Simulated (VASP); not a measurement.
# Li4GeN2 (I-4m2) in VASP: single point with PBE

Aim: the single point of Li4GeN2 with PBE.

Program: VASP 6.6.1. These are calculated values, not measurements. Logs are shortened: lines on timing, memory, paths and dates and some standing lists are left out, and cuts for length are marked.

## 1. The cell of the first run

It takes space group I-4m2 (No. 119, tetragonal). Conventional cell: a = 6.108 Å, b = 6.108 Å, c = 6.206 Å, α = 90.00°, β = 90.00°, γ = 90.00°. Li (site symmetry 2) has 2 N at 2.18 Å and 2 Ge at 2.66 Å and 6 Li at 2.97 to 3.14 Å within 3.2 Å. Within 3.5 Å of Ge (site symmetry -4m2) lie 8 Li at 2.66 Å and 4 N at 3.20 Å. N (site symmetry 2mm) has 1 N at 1.20 Å within 1.6 Å.

The cell was generated, and may not be a known phase.

## 2. Single point, PBE

File INCAR:

```
SYSTEM = Li4GeN2
PREC = Accurate ; ENCUT = 750
EDIFF = 1E-6 ; ISMEAR = 0
SIGMA = 0.15 ; LREAL = .FALSE.
LASPH = .TRUE. ; NELM = 120
ALGO = Normal ; ISIF = 2
LWAVE = .FALSE. ; LCHARG = .TRUE.
GGA = PE ; LELF = .TRUE.
LVHAR = .TRUE. ; NBANDS = 27
GGA_COMPAT = .FALSE.
```

File KPOINTS:

```
Automatic mesh
0
G
  3 3 3
  0 0 0
```

File POSCAR:

```
Li4GeN2
1.0
   -3.0538888798      3.0538888798      3.1029519984
    3.0538888798     -3.0538888798      3.1029519984
    3.0538888798      3.0538888798     -3.1029519984
Li Ge N
4 1 2
Direct
    0.5071996453      1.0071996453      1.0143992906
   -0.0071996453      0.4928003547     -0.0143992906
   -0.0071996453      1.0071996453      0.5000000000
    0.5071996453      0.4928003547      0.5000000000
    0.5000000000      0.5000000000      0.0000000000
    0.8467173404      0.3467173404      0.5000000000
    0.6532826596      0.1532826596      0.5000000000
```

Potentials or basis: VASP PAW PBE potentials, release 64 (Li_sv, Ge_d, N).

Launch:

```
$ cat potpaw_PBE.64/Li_sv/POTCAR potpaw_PBE.64/Ge_d/POTCAR potpaw_PBE.64/N/POTCAR > POTCAR
$ mpirun -np 1 vasp_std > vasp.out
```

OUTCAR:

```text
SYSTEM = Li4GeN2
   PREC = Accurate
   ENCUT = 750
   EDIFF = 1E-6
   ISMEAR = 0
   LREAL = .FALSE.
   LASPH = .TRUE.
   NELM = 120
   ISIF = 2
   GGA = PE

 ion  position               nearest neighbor table
   1  0.507  0.007  0.014-   6 2.18   7 2.18   5 2.66   5 2.66
   2  0.993  0.493  0.986-   6 2.18   7 2.18   5 2.66   5 2.66
   3  0.993  0.007  0.500-   6 2.18   7 2.18   5 2.66   5 2.66
   4  0.507  0.493  0.500-   6 2.18   7 2.18   5 2.66   5 2.66
   5  0.500  0.500  0.000-   1 2.66   3 2.66   1 2.66   2 2.66   4 2.66   4 2.66   2 2.66   3 2.66

   6  0.847  0.347  0.500-   7 1.20   2 2.18   3 2.18   4 2.18   1 2.18
   7  0.653  0.153  0.500-   6 1.20   2 2.18   3 2.18   4 2.18   1 2.18

  LATTYP: Found a body centered tetragonal cell.
 ALAT       =     6.1077777596
 C/A-ratio  =     1.0160657838

  Lattice vectors:

 A1 = (  -3.0538888798,   3.0538888798,   3.1029519984)
 A2 = (   3.0538888798,  -3.0538888798,   3.1029519984)
 A3 = (   3.0538888798,   3.0538888798,  -3.1029519984)

Analysis of symmetry for initial positions (statically):
=====================================================================
 Subroutine PRICEL returns:
 Original cell was already a primitive cell.

 Routine SETGRP: Setting up the symmetry group for a
 body centered tetragonal supercell.

 Subroutine GETGRP returns: Found  8 space group operations
 (whereof  8 operations were pure point group operations)
 out of a pool of 16 trial point group operations.

The static configuration has the point symmetry D_2d.

Analysis of symmetry for dynamics (positions and initial velocities):
=====================================================================
 Subroutine PRICEL returns:
 Original cell was already a primitive cell.

 Routine SETGRP: Setting up the symmetry group for a
 body centered tetragonal supercell.

 Subroutine GETGRP returns: Found  8 space group operations
 (whereof  8 operations were pure point group operations)
 out of a pool of 16 trial point group operations.

The dynamic configuration has the point symmetry D_2d.

 Subroutine INISYM returns: Found  8 space group operations
 (whereof  8 operations are pure point group operations),
 and found     1 'primitive' translations

----------------------------------------------------------------------------------------

                                     Primitive cell

  volume of cell :     115.7555

  direct lattice vectors                    reciprocal lattice vectors
    -3.053888880  3.053888880  3.102951998     0.000000000  0.163725669  0.161136879
     3.053888880 -3.053888880  3.102951998     0.163725669  0.000000000  0.161136879
     3.053888880  3.053888880 -3.102951998     0.163725669  0.163725669  0.000000000

  length of vectors
     5.317968191  5.317968191  5.317968191     0.229719804  0.229719804  0.231543062

  position of ions in fractional coordinates (direct lattice)
     0.507199645  0.007199645  0.014399291
     0.992800355  0.492800355  0.985600709
     0.992800355  0.007199645  0.500000000
     0.507199645  0.492800355  0.500000000
     0.500000000  0.500000000  0.000000000
     0.846717340  0.346717340  0.500000000
     0.653282660  0.153282660  0.500000000

  ion indices of the primitive-cell ions
   primitive index   ion index
                 1           1
                 2           2
                 3           3
                 4           4
                 5           5
                 6           6
                 7           7

----------------------------------------------------------------------------------------

 KPOINTS: Automatic mesh

Automatic generation of k-mesh.
 Grid dimensions read from file:
 generate k-points for:    3    3    3

 Generating k-lattice:

  Cartesian coordinates                     Fractional coordinates (reciprocal lattice)
     0.000000000  0.054575223  0.053712293     0.333333333 -0.000000000  0.000000000
     0.054575223  0.000000000  0.053712293    -0.000000000  0.333333333  0.000000000
     0.054575223  0.054575223  0.000000000     0.000000000  0.000000000  0.333333333

  Length of vectors
     0.076573268  0.076573268  0.077181021

  Shift w.r.t. Gamma in fractional coordinates (k-lattice)
     0.000000000  0.000000000  0.000000000

 Subroutine IBZKPT returns following result:
 ===========================================

 Found      6 irreducible k-points:

 Following reciprocal coordinates:
            Coordinates               Weight
  0.000000  0.000000  0.000000      1.000000
  0.333333  0.000000  0.000000      8.000000
  0.333333  0.333333  0.000000      8.000000
 -0.333333  0.333333  0.000000      4.000000
 -0.333333  0.333333  0.333333      4.000000
 -0.333333 -0.333333  0.333333      2.000000
   k-points           NKPTS =      6   k-points in BZ     NKDIM =      6   number of bands    NBANDS=     27
   number of dos      NEDOS =    301   number of ions     NIONS =      7
   total plane-waves  NPLWV = 110592
   dimension x,y,z NGX =    48 NGY =   48 NGZ =   48
   dimension x,y,z NGXF=    96 NGYF=   96 NGZF=   96
   ions per type =               4   1   2
   NGX,Y,Z   is equivalent  to a cutoff of  15.01, 15.01, 15.01 a.u.
   NGXF,Y,Z  is equivalent  to a cutoff of  30.01, 30.01, 30.01 a.u.
 SYSTEM =  Li4GeN2
   PREC   = accura    normal or accurate (medium, high low for compatibility)
   ISTART =      0    job   : 0-new  1-cont  2-samecut
   ICHARG =      2    charge: 1-file 2-atom 10-const
   ISPIN  =      1    spin polarized calculation?
   LNONCOLLINEAR =      F non collinear calculations
   LSORBIT =      F    spin-orbit coupling
   LASPH  =      T    aspherical Exc in radial PAW
   ENCUT  =  750.0 eV  55.12 Ry    7.42 a.u.  11.87 11.87 11.87*2*pi/ulx,y,z
   NELM   =    120;   NELMIN=  2; NELMDL= -5     # of ELM steps
   EDIFF  = 0.1E-05   stopping-criterion for ELM
   LREAL  =      F    real-space projection
   EDIFFG = 0.1E-04   stopping-criterion for IOM
   NSW    =      0    number of steps for IOM
   IBRION =     -1    ionic relax: 0-MD 1-quasi-New 2-CG
   NFREE  =      0    steps in history (QN), initial steepest desc. (CG)
   ISIF   =      2    stress and relaxation
   ISYM   =      2    0-nonsym 1-usesym 2-fastsym
   POTIM  = 0.5000    time-step for ionic-motion
   TEBEG  =    0.0;   TEEND  =   0.0 temperature during run
   PSTRESS=    0.0 pullay stress
   NELECT =      36.0000    total number of electrons
   NUPDOWN=      -1.0000    fix difference up-down
   EMIN   =  10.00;   EMAX   =-10.00  energy-range for DOS
   EFERMI =   0.00;   METHOD = LEGACY
   ISMEAR =     0;   SIGMA  =   0.15  broadening in eV -4-tet -1-fermi 0-gaus
   EFERMI_NEDOS =   21; number of points for ismear=-14 and -15
   IALGO  =     38    algorithm
   IMIX   =      4    mixing-type and parameters
     AMIX     =   0.40;   BMIX     =  1.00
     AMIX_MAG =   1.60;   BMIX_MAG =  1.00
  volume/ion in A,a.u.               =      16.54       111.59
  Fermi-wavevector in a.u.,A,eV,Ry     =   1.109162  2.096013 16.738450  1.230241
  Thomas-Fermi vector in A             =   2.245699
   LORBIT       =      0    0 simple, 1 ext, 2 COOP (PROOUT), +10 PAW based schemes
   GGA     = PE    functional components
   LHFCALC =     F    Hartree Fock is set to
   AEXX    =    0.0000 exact exchange contribution
   IVDW    =     0    specifies the selected vdW correction
   LEPSILON=     F    determine dielectric tensor
   LRPA    =     F    only Hartree local field effects (RPA)
 non-spin polarized calculation
 Gauss-broadening in eV      SIGMA  =   0.15
  energy-cutoff  :      750.00
  volume of cell :      115.76
 maximum number of plane-waves:      5425
   NGX = 23   NGY = 23   NGZ = 23

 number of electron      35.9999998 magnetization

 Free energy of the ion-electron system (eV)
  ---------------------------------------------------
  ext. energy  EPLUGINS =         0.00000000
  ---------------------------------------------------
  free energy    TOTEN  =       -28.88096718 eV

  energy without entropy =      -28.87809908  energy(sigma->0) =      -28.87953313

 E-fermi :   1.7775     XC(G=0):  -8.0919

 val. band max:        1.5191632543   @ k =   0.3333   0.3333   0.0000
 cond. band min:       2.0027361409   @ k =  -0.3333   0.3333   0.3333
 fundamental gap:      0.4835728866
 Fermi energy:         1.7775296905

 k-point     1 :       0.0000    0.0000    0.0000
  band No.  band energies     occupation
      1     -44.5355      2.00000
      2     -44.5223      2.00000
      3     -44.5223      2.00000
      4     -44.5201      2.00000
      5     -21.4604      2.00000
      6     -21.4487      2.00000
[... 19 lines left out ...]
     26       8.2241      0.00000
     27       8.2250      0.00000

 k-point     2 :       0.3333    0.0000    0.0000
  band No.  band energies     occupation
      1     -44.5324      2.00000
      2     -44.5252      2.00000
      3     -44.5226      2.00000
      4     -44.5199      2.00000
      5     -21.4607      2.00000
      6     -21.4494      2.00000
[... 19 lines left out ...]
     26       8.0470      0.00000
     27       8.7405      0.00000

 k-point     3 :       0.3333    0.3333    0.0000
  band No.  band energies     occupation
      1     -44.5292      2.00000
      2     -44.5262      2.00000
      3     -44.5252      2.00000
      4     -44.5195      2.00000
      5     -21.4608      2.00000
      6     -21.4494      2.00000
[... 19 lines left out ...]
     26       8.6466      0.00000
     27       8.8550      0.00000

 k-point     4 :      -0.3333    0.3333    0.0000
  band No.  band energies     occupation
      1     -44.5320      2.00000
      2     -44.5249      2.00000
      3     -44.5223      2.00000
      4     -44.5210      2.00000
      5     -21.4607      2.00000
      6     -21.4487      2.00000
[... 19 lines left out ...]
     26       7.8549      0.00000
     27       9.5675      0.00000

 k-point     5 :      -0.3333    0.3333    0.3333
  band No.  band energies     occupation
      1     -44.5304      2.00000
      2     -44.5272      2.00000
      3     -44.5257      2.00000
      4     -44.5168      2.00000
      5     -21.4610      2.00000
      6     -21.4506      2.00000
[... 19 lines left out ...]
     26       7.8484      0.00000
     27      10.3625      0.00000

 k-point     6 :      -0.3333   -0.3333    0.3333
  band No.  band energies     occupation
      1     -44.5314      2.00000
      2     -44.5261      2.00000
      3     -44.5261      2.00000
      4     -44.5165      2.00000
      5     -21.4610      2.00000
      6     -21.4511      2.00000
[... 19 lines left out ...]
     26       8.7265      0.00000
     27      10.6392      0.00000

------------------------ aborting loop because EDIFF is reached ----------------------------------------

  FORCE on cell =-STRESS in cart. coord.  units (eV):
  Direction    XX          YY          ZZ          XY          YZ          ZX
  --------------------------------------------------------------------------------------
  -------------------------------------------------------------------------------------
  Total        0.0433034      0.0433034      0.4192935      0.0000000     -0.0000000      0.0000000
  in kB        0.5993652      0.5993652      5.8034621      0.0000000     -0.0000000      0.0000000
  external PRESSURE =       2.3340642 kB  Pullay stress =       0.0000000 kB

 VOLUME and BASIS-vectors are now :
 -----------------------------------------------------------------------------
  energy-cutoff  :      750.00
  volume of cell :      115.76
      direct lattice vectors                 reciprocal lattice vectors
    -3.053888880  3.053888880  3.102951998     0.000000000  0.163725669  0.161136879
     3.053888880 -3.053888880  3.102951998     0.163725669  0.000000000  0.161136879
     3.053888880  3.053888880 -3.102951998     0.163725669  0.163725669  0.000000000

 POSITION                                       TOTAL-FORCE (eV/Angst)
 -----------------------------------------------------------------------------------
     -1.48297      1.57092      1.55148        -0.001614     -0.001614      0.000000
      1.48297      4.53686      1.55148         0.001614      0.001614      0.000000
     -1.48297      4.53686      1.55148        -0.001614      0.001614      0.000000
      1.48297      1.57092      1.55148         0.001614     -0.001614      0.000000
      0.00000      0.00000      3.10295        -0.000000      0.000000      0.000000
      0.00000      3.05389      2.15169         0.000000     -0.000000      0.492127
      0.00000      3.05389      0.95126         0.000000     -0.000000     -0.492127
 -----------------------------------------------------------------------------------
    total drift:                               -0.000001      0.000001     -0.000000

  FREE ENERGIE OF THE ION-ELECTRON SYSTEM (eV)
  ---------------------------------------------------
  free  energy   TOTEN  =       -28.8809671838 eV

  energy  without entropy=      -28.8780990807  energy(sigma->0) =      -28.87953313
```

Wall time 52 s (1 thread of Intel Xeon (Emerald Rapids), shared host); peak memory 0.32 GiB.

What came out:

```
Free energy            : -28.8810 eV
Pressure               : 0.2 GPa
Largest force          : 0.492 eV/Å
Band gap on the k mesh : 0.48 eV (least direct gap 0.53 eV)
```

Forces in eV/Å, atoms in the order of the input:
```
Li  -0.002 -0.002  0.000
Li   0.002  0.002  0.000
Li  -0.002  0.002  0.000
Li   0.002 -0.002  0.000
Ge   0.000  0.000  0.000
N    0.000  0.000  0.492
N    0.000  0.000 -0.492
```

Stress tensor (GPa, compression positive):
```
0.06 0.00 0.00
0.00 0.06 0.00
0.00 0.00 0.58
```

Levels at points of the mesh, in eV from the valence-band top:
| k point | band 15 | band 16 | band 17 | band 18 | band 19 | band 20 | band 21 | band 22 |
| --- | --- | --- | --- | --- | --- | --- | --- | --- |
| (0.00, 0.00, 0.00) | -5.08 | -1.03 | -1.03 | -0.48 | 1.82 | 1.92 | 1.92 | 4.57 |

Caveat: the k points lie up to 0.48 Å⁻¹ apart; the standard files for N, O and F lose accuracy on very short bonds.
